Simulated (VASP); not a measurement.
Input of a VASP 6.6.1 run:

Contents of INCAR:

```
SYSTEM = Ru
ALGO = Normal
EDIFF = 1E-7
EDIFFG = -0.05
ENCUT = 500
GGA = PE
GGA_COMPAT = .False.
IBRION = 2
ISIF = 3
ISMEAR = 0
LASPH = .True.
LCHARG = .False.
LREAL = .False.
LWAVE = .False.
NELM = 120
NELMIN = 4
NSW = 100
PREC = Accurate
SIGMA = 0.1
```

The input KPOINTS:

```
k-points
0
Gamma
  10 10 10
  0 0 0
```

The input POSCAR:

```
Ru
1.0
   -1.5036945962      1.5036945962      1.5036945962
    1.5036945962     -1.5036945962      1.5036945962
    1.5036945962      1.5036945962     -1.5036945962
Ru
1
Direct
    0.0000000000      0.0000000000      0.0000000000
```

Potentials or basis: VASP PAW PBE potentials, release 64 (Ru_pv).

Run with:

```sh
$ cat potpaw_PBE.64/Ru_pv/POTCAR > POTCAR
$ mpirun -np 1 vasp_std > vasp.out
```

Task: What does it give for the relaxed cell?

Result: a = 2.644 Å, b = 2.644 Å, c = 2.644 Å, α = 109.47°, β = 109.47°, γ = 109.47°.

Task: What does it give for the space group after relaxing (to 0.1 Å)?

Result: Im-3m (No. 229).

Final structure:
```yaml
crystal:
  lattice:
    - [-1.52651, 1.52651, 1.52651]
    - [1.52651, -1.52651, 1.52651]
    - [1.52651, 1.52651, -1.52651]
  atoms:
    - { symbol: Ru, position: [0.00000, 0.00000, 0.00000] }
```

Run time: the PBE cell relaxation behind this took 25 s of wall time on one MPI rank of Intel Xeon (Emerald Rapids). The host was shared, so the time is rough.
